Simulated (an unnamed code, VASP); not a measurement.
**GaCuSe2 in VASP and in the unnamed code**

```
Ga Cu Se
1.0
    -2.77580    2.77580    5.49322
     2.77580   -2.77580    5.49322
     2.77580    2.77580   -5.49322
Ga Cu Se
2 2 4
Direct
  0.50000 0.50000 0.00000
  0.25000 0.75000 0.50000
  0.00000 0.00000 0.00000
  0.75000 0.25000 0.50000
  0.37500 0.37136 0.49636
  0.62864 0.12500 0.00364
  0.87500 0.87864 0.50364
  0.12136 0.62500 0.99636
```

Alike in both runs: task single point; functional r2SCAN; k mesh 6 × 6 × 6; no spin polarisation.

|  | VASP | unnamed code |
| --- | --- | --- |
| version | VASP 6.6.1 | unnamed code |
| potentials or method | VASP PAW PBE potentials, release 64 (Ga_d, Cu, Se) | plane waves, PAW |
| plane-wave cutoff (eV) | 520 | 500 |
| occupations | gaussian, width 0.01 eV | fixed |
| valence electrons in the cell | 72 | 128 |

```csv
,VASP,unnamed code,unnamed code less VASP
gap on the k mesh at the Fermi level (eV),0.72,0.72,+0.001
pressure (GPa),2.4,2.3,-0.10
rms of the force components (eV/Å),0.020,0.019,-0.0003
```

VASP's potentials were made for PBE, not for r2SCAN. Atom by atom the forces differ by 0.000 eV/Å (rms over components). VASP's potentials hold 72 valence electrons a cell and the unnamed code's 128, so a difference there can come from the potentials and not from the codes.

Run times:

- unnamed code: 42 s of wall time on 2 threads of an Arm Neoverse V2, started by `dft run input.yaml --threads 2 --pin off --max-ram 3686MiB --backend cpu --events-out ev --progress --plain --runs-dir out`.

Each run was timed once on a host shared with other jobs, which can slow it. A run may also have computed things that aren't shown. The unnamed code was a development build. These times show the scale of the cost.
